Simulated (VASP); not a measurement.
# Li: single point with PBEsol

The system is Li.

```
CELL_PARAMETERS angstrom
1.54009 0.88917 7.53737
-1.54009 0.88917 7.53737
0.00000 -1.77835 7.53737
ATOMIC_POSITIONS crystal
Li 0.00000 0.00000 0.00000
Li 0.22200 0.22200 0.22200
Li 0.77800 0.77800 0.77800
```

```
Program             : VASP 6.6.1
Task                : single point
Functional          : PBEsol
Potentials or basis : VASP PAW PBE potentials, release 64 (Li_sv)
Cutoff              : 520 eV
k mesh              : 12 × 12 × 12
Occupations         : fermi-dirac, width 0.05 eV
Spin                : no spin polarisation
```

```yaml
Largest_force: 0.010 eV/Å
Band_gap_on_the_k_mesh: zero (an odd number of electrons rules out a gap without spin polarisation)
```

Forces on the atoms (eV/Å):
```
Li   0.000  0.000  0.000
Li   0.000  0.000  0.010
Li   0.000  0.000 -0.010
```

Levels at points of the mesh, in eV from the Fermi level:
```tsv
k point	band 2	band 3	band 4	band 5	band 6	band 7	band 8	band 9
(0.00, 0.00, 0.00)	-45.91	-45.91	-3.51	-1.56	-1.56	5.64	5.66	12.68
(0.50, 0.00, 0.00)	-45.90	-45.90	-0.04	0.84	1.06	3.71	3.83	4.45
(0.50, 0.50, 0.00)	-45.90	-45.90	0.25	0.34	1.17	3.20	4.39	5.47
(0.50, 0.50, 0.50)	-45.92	-45.90	-3.02	-3.02	0.02	2.90	10.41	10.46
```

Wall time 17 min on 1 thread of Oxide Virtual Turin-like Processor, with other jobs on the host, peak memory 0.46 GiB.

Caveat: the PAW data sets were made with another functional, which shifts forces and pressure a little.
